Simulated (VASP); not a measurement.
# CoTeW (Pmmn) in VASP: further runs, part 2 of 2

VASP 6.6.1. The steps go on from the part before.

### Step 3. Single point, PBE

Contents of INCAR:

```
PREC = Accurate ; ENCUT = 600
EDIFF = 1E-6 ; ISMEAR = 1
SIGMA = 0.005 ; LREAL = False
LASPH = True ; NELM = 120
ALGO = Normal ; ISIF = 2
LWAVE = False ; LCHARG = False
GGA = PE ; NBANDS = 38
GGA_COMPAT = False
```

Contents of KPOINTS:

```
Automatic mesh
0
Gamma
  4 4 2
```

Contents of POSCAR:

```
CoTeW
1.0
    5.2465680000      0.0000000000      0.0000000000
    0.0000000000      5.0552460000      0.0000000000
    0.0000000000      0.0000000000      8.8488810000
W Te Co
2 2 2
Direct
    0.0000000000      0.0000000000      0.5498000000
    0.5000000000      0.5000000000      0.4502000000
    0.0000000000      0.0000000000      0.0127000000
    0.5000000000      0.5000000000      0.9873000000
    0.0000000000      0.5000000000      0.2725000000
    0.5000000000      0.0000000000      0.7275000000
```

Potentials or basis: VASP PAW PBE potentials, release 64 (W_sv, Te, Co).

Started as:

```sh
> cat potpaw_PBE.64/W_sv/POTCAR potpaw_PBE.64/Te/POTCAR potpaw_PBE.64/Co/POTCAR > POTCAR
> mpirun -np 1 vasp_std > vasp.out
```

OUTCAR:

```text
PREC = Accurate
   ENCUT = 600
   EDIFF = 1E-6
   ISMEAR = 1
   LREAL = False
   LASPH = True
   NELM = 120
   ISIF = 2
   GGA = PE

 ion  position               nearest neighbor table
   1  0.000  0.000  0.550-   6 3.06   6 3.06
   2  0.500  0.500  0.450-   5 3.06   5 3.06
   3  0.000  0.000  0.013-   4 3.65   4 3.65   4 3.65   4 3.65
   4  0.500  0.500  0.987-   3 3.65   3 3.65   3 3.65   3 3.65
   5  0.000  0.500  0.273-   2 3.06   2 3.06
   6  0.500  0.000  0.727-   1 3.06   1 3.06

  LATTYP: Found a simple orthorhombic cell.
 ALAT       =     5.0552460000
 B/A-ratio  =     1.0378462294
 C/A-ratio  =     1.7504352904

  Lattice vectors:

 A1 = (   0.0000000000,  -5.0552460000,   0.0000000000)
 A2 = (   5.2465680000,   0.0000000000,   0.0000000000)
 A3 = (   0.0000000000,   0.0000000000,   8.8488810000)

Analysis of symmetry for initial positions (statically):
=====================================================================
 Subroutine PRICEL returns:
 Original cell was already a primitive cell.

 Routine SETGRP: Setting up the symmetry group for a
 simple orthorhombic supercell.

 Subroutine GETGRP returns: Found  8 space group operations
 (whereof  4 operations were pure point group operations)
 out of a pool of  8 trial point group operations.

The static configuration has the point symmetry C_2v.
 The point group associated with its full space group is D_2h.

Analysis of symmetry for dynamics (positions and initial velocities):
=====================================================================
 Subroutine PRICEL returns:
 Original cell was already a primitive cell.

 Routine SETGRP: Setting up the symmetry group for a
 simple orthorhombic supercell.

 Subroutine GETGRP returns: Found  8 space group operations
 (whereof  4 operations were pure point group operations)
[... 124 lines left out ...]
     AMIX_MAG =   1.60;   BMIX_MAG =  1.00
  volume/ion in A,a.u.               =      39.12       263.97
  Fermi-wavevector in a.u.,A,eV,Ry     =   1.027343  1.941397 14.360049  1.055434
  Thomas-Fermi vector in A             =   2.161283
   LORBIT       =      0    0 simple, 1 ext, 2 COOP (PROOUT), +10 PAW based schemes
   GGA     = PE    functional components
   LHFCALC =     F    Hartree Fock is set to
   AEXX    =    0.0000 exact exchange contribution
   IVDW    =     0    specifies the selected vdW correction
   LEPSILON=     F    determine dielectric tensor
   LRPA    =     F    only Hartree local field effects (RPA)
 non-spin polarized calculation
 Methfessel and Paxton  Order N= 1 SIGMA  =   0.01
  energy-cutoff  :      600.00
  volume of cell :      234.70
 maximum number of plane-waves:      7870
 NGX is ok and might be reduce to    42
   NGX = 21   NGY = 21   NGZ = 35

 number of electron      57.9999990 magnetization

 Free energy of the ion-electron system (eV)
  ---------------------------------------------------
  ext. energy  EPLUGINS =         0.00000000
  ---------------------------------------------------
  free energy    TOTEN  =       -27.35738940 eV

  energy without entropy =      -27.35731696  energy(sigma->0) =      -27.35736525

 E-fermi :   1.9827     XC(G=0):  -8.2538

 val. band max:        1.9826871264   @ k =   0.2500   0.0000   0.5000
 cond. band min:       1.9924839201   @ k =   0.0000   0.2500   0.5000
 fundamental gap:      0.0097967937
 Fermi energy:         1.9827329093

 k-point     1 :       0.0000    0.0000    0.0000
  band No.  band energies     occupation
      1     -72.9080      2.00000
      2     -72.9069      2.00000
      3     -36.9984      2.00000
      4     -36.9974      2.00000
      5     -36.9902      2.00000
      6     -36.9694      2.00000
[... 727 lines left out ...]
     37       3.2729      0.00000
     38       3.2729      0.00000

------------------------ aborting loop because EDIFF is reached ----------------------------------------

  FORCE on cell =-STRESS in cart. coord.  units (eV):
  Direction    XX          YY          ZZ          XY          YZ          ZX
  --------------------------------------------------------------------------------------
  -------------------------------------------------------------------------------------
  Total      -31.9444057    -22.2264093    -24.7726383      0.0000000      0.0000000      0.0000000
  in kB     -218.0717661   -151.7308651   -169.1129595      0.0000000      0.0000000      0.0000000
  external PRESSURE =    -179.6385302 kB  Pullay stress =       0.0000000 kB

 VOLUME and BASIS-vectors are now :
 -----------------------------------------------------------------------------
  energy-cutoff  :      600.00
  volume of cell :      234.70
      direct lattice vectors                 reciprocal lattice vectors
     5.246568000  0.000000000  0.000000000     0.190600789  0.000000000  0.000000000
     0.000000000  5.055246000  0.000000000     0.000000000  0.197814310  0.000000000
     0.000000000  0.000000000  8.848881000     0.000000000  0.000000000  0.113008639

 POSITION                                       TOTAL-FORCE (eV/Angst)
 -----------------------------------------------------------------------------------
      0.00000      0.00000      4.86511         0.000000      0.000000     -0.509163
      2.62328      2.52762      3.98377         0.000000      0.000000      0.509163
      0.00000      0.00000      0.11238         0.000000      0.000000     -0.087654
      2.62328      2.52762      8.73650         0.000000      0.000000      0.087654
      0.00000      2.52762      2.41132         0.000000      0.000000      1.528484
      2.62328      0.00000      6.43756         0.000000      0.000000     -1.528484
 -----------------------------------------------------------------------------------
    total drift:                                0.000000     -0.000000     -0.000000

  FREE ENERGIE OF THE ION-ELECTRON SYSTEM (eV)
  ---------------------------------------------------
  free  energy   TOTEN  =       -27.3573894024 eV

  energy  without entropy=      -27.3573169592  energy(sigma->0) =      -27.35736525
```

OSZICAR:

```text
N       E                     dE             d eps       ncg     rms          rms(c)
DAV:   1     0.506420668386E+03    0.50642E+03   -0.29645E+04  1544   0.154E+03
DAV:   2     0.548770858264E+01   -0.50093E+03   -0.48784E+03  1422   0.387E+02
DAV:   3    -0.289008874190E+02   -0.34389E+02   -0.31820E+02  1724   0.105E+02
DAV:   4    -0.316478654106E+02   -0.27470E+01   -0.26015E+01  2148   0.231E+01
DAV:   5    -0.317912874279E+02   -0.14342E+00   -0.14039E+00  2096   0.455E+00    0.148E+01
DAV:   6    -0.381003757481E+02   -0.63091E+01   -0.84591E+01  2238   0.603E+01    0.273E+01
DAV:   7    -0.374590366352E+02    0.64134E+00   -0.40489E+01  1986   0.613E+01    0.546E+01
DAV:   8    -0.278621204262E+02    0.95969E+01   -0.56673E+01  2116   0.258E+01    0.992E+00
DAV:   9    -0.273801351139E+02    0.48199E+00   -0.15660E+00  2058   0.757E+00    0.253E+00
DAV:  10    -0.273528935118E+02    0.27242E-01   -0.28944E-01  1806   0.208E+00    0.154E+00
DAV:  11    -0.273565420593E+02   -0.36485E-02   -0.23631E-02  1866   0.103E+00    0.101E+00
DAV:  12    -0.273578650019E+02   -0.13229E-02   -0.73657E-03  2118   0.523E-01    0.291E-01
DAV:  13    -0.273573827319E+02    0.48227E-03   -0.11833E-03  2058   0.277E-01    0.721E-02
DAV:  14    -0.273573826185E+02    0.11338E-06   -0.24266E-04  1964   0.919E-02    0.702E-02
DAV:  15    -0.273573857130E+02   -0.30945E-05   -0.61384E-05  1738   0.401E-02    0.198E-02
DAV:  16    -0.273573872777E+02   -0.15647E-05   -0.17888E-05  1752   0.226E-02    0.602E-03
DAV:  17    -0.273573887363E+02   -0.14586E-05   -0.31177E-06  1158   0.935E-03    0.308E-03
DAV:  18    -0.273573894024E+02   -0.66608E-06   -0.86912E-07   860   0.470E-03
   1 F= -.27357389E+02 E0= -.27357365E+02  d E =-.724431E-04
```

stdout:

```text
POSCAR found type information on POSCAR W TeCo
 POSCAR found :  3 types and       6 ions
 scaLAPACK will be used
 LDA part: xc-table for (Slater+PW92), standard interpolation
 POSCAR, INCAR and KPOINTS ok, starting setup
 FFT: planning ... GRIDC
 FFT: planning ... GRID_SOFT
 FFT: planning ... GRID
 WAVECAR not read
 entering main loop
```

Run time: 6.5 min. Hardware: 1 thread of Intel Xeon Platinum 8259CL at 2.50GHz (Skylake/Cascade Lake), shared host; peak memory 0.46 GiB.

What came out:

- Free energy: -27.3574 eV
- Pressure: -18.0 GPa
- Largest force: 1.528 eV/Å
- Band gap on the k mesh: zero (bands 29 and 30 overlap by 0.55 eV)

Forces on the atoms (eV/Å):
```
W    0.000  0.000 -0.509
W    0.000  0.000  0.509
Te   0.000  0.000 -0.088
Te   0.000  0.000  0.088
Co   0.000  0.000  1.528
Co   0.000  0.000 -1.528
```

Caveat: the cell stands under tension; spin-orbit coupling is left out, which moves the levels of the heavy elements; the run has no spin polarisation; forces of over 1 eV/Å act on the atoms, so gaps and moduli don't describe the material at rest.

### Step 4. Single point, PBE

Contents of INCAR:

```
SYSTEM = CoTeW
ALGO = Normal
EDIFF = 1E-6
ENCUT = 600
GGA = PE
GGA_COMPAT = .False.
ISIF = 2
ISMEAR = 1
LASPH = .True.
LCHARG = .False.
LREAL = .False.
LWAVE = .False.
NBANDS = 38
NELM = 120
PREC = Accurate
SIGMA = 0.025
```

Contents of KPOINTS:

```
k-points
0
Gamma
  4 4 2
  0 0 0
```

POSCAR is that of step 3.

Started as:

```sh
> cat potpaw_PBE.64/W_sv/POTCAR potpaw_PBE.64/Te/POTCAR potpaw_PBE.64/Co/POTCAR > POTCAR
> mpirun -np 1 vasp_std > vasp.out
```

Run time: 5.8 min. Hardware: 1 thread of Intel Xeon Platinum 8259CL at 2.50GHz (Skylake/Cascade Lake), shared host; peak memory 0.46 GiB.

The run converged. Its results:

```
Free energy            : -27.3570 eV
Pressure               : -18.0 GPa
Largest force          : 1.535 eV/Å
Band gap on the k mesh : zero (bands 29 and 30 overlap by 0.55 eV)
```

Forces on the atoms (eV/Å):
```
W    0.000  0.000 -0.498
W    0.000  0.000  0.498
Te   0.000  0.000 -0.091
Te   0.000  0.000  0.091
Co   0.000  0.000  1.535
Co   0.000  0.000 -1.535
```

Stress tensor (GPa, compression positive):
```
-21.80   0.00   0.00
  0.00 -15.17   0.00
  0.00   0.00 -16.92
```

Levels at points of the mesh, in eV from the Fermi level:
```
           k point  band 26  band 27  band 28  band 29  band 30  band 31  band 32  band 33
(0.00, 0.00, 0.00)    -0.15    -0.14    -0.11    -0.03     0.13     0.13     0.20     0.32
(0.50, 0.00, 0.00)    -0.58    -0.57    -0.57    -0.13    -0.13     0.13     0.13     0.51
(0.00, 0.50, 0.00)    -0.67    -0.45    -0.45    -0.02    -0.02     0.14     0.14     0.30
(0.50, 0.50, 0.00)    -0.37    -0.23    -0.23    -0.07    -0.07     0.40     0.40     0.52
(0.00, 0.00, 0.50)    -0.10     0.04     0.11     0.12     0.17     0.22     0.22     0.37
(0.50, 0.00, 0.50)    -0.55    -0.31    -0.31    -0.04    -0.04     0.16     0.16     0.30
(0.00, 0.50, 0.50)    -0.59    -0.44    -0.44    -0.08    -0.08     0.19     0.19     0.37
(0.50, 0.50, 0.50)    -0.37    -0.14    -0.14     0.41     0.41     0.47     0.47     0.57
```

Caveat: the cell stands under tension; spin-orbit coupling is left out, which moves the levels of the heavy elements; the run has no spin polarisation; forces of over 1 eV/Å act on the atoms, so gaps and moduli don't describe the material at rest.

### Step 5. The runs side by side

```tsv
smearing	gap on the mesh (eV)	pressure (GPa)	largest force (eV/Å)
gaussian 0.0442 eV	none	-18.0	1.54
methfessel-paxton 0.005 eV	none	-18.0	1.53
methfessel-paxton 0.025 eV	none	-18.0	1.53
```

Alike in all rows: task single point; level PBE; potentials or basis VASP PAW PBE potentials, release 64 (W_sv, Te, Co); no spin polarisation; cell as given; k mesh 4 × 4 × 2; cutoff (eV) 600.

Caveats: the cell stands under tension; spin-orbit coupling is left out, which moves the levels of the heavy elements; the run has no spin polarisation; forces of over 1 eV/Å act on the atoms, so gaps and moduli don't describe the material at rest.

Absolute energies hang on the potentials; compare differences alone.
